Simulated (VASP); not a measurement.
# Cu: single point with LDA

The system is Cu.

```
Cu
1.0
     0.00000    1.78307    1.78307
     1.78307    0.00000    1.78307
     1.78307    1.78307    0.00000
Cu
1
Direct
  0.00000 0.00000 0.00000
```

- Program: VASP 6.6.1
- Task: single point
- Functional: LDA
- Potentials or basis: VASP PAW LDA potentials, release 64 (Cu_sv_GW)
- Cutoff: 820 eV
- k mesh: 13 × 13 × 13
- Occupations: fermi-dirac, width 0.05 eV
- Spin: no spin polarisation

| Quantity | Value |
| --- | --- |
| Pressure | -7.8 GPa |
| Band gap on the k mesh | zero (an odd number of electrons rules out a gap without spin polarisation) |

Levels at points of the mesh, in eV from the Fermi level:
| k point | band 8 | band 9 | band 10 | band 11 | band 12 | band 13 |
| --- | --- | --- | --- | --- | --- | --- |
| (0.00, 0.00, 0.00) | -3.36 | -2.46 | -2.46 | 22.84 | 25.60 | 25.60 |

It took 15 s on 1 thread of AMD EPYC 9R45 96-Core Processor (Zen 5), on a shared host, peak memory 0.13 GiB.

Caveat: the cell stands under tension.
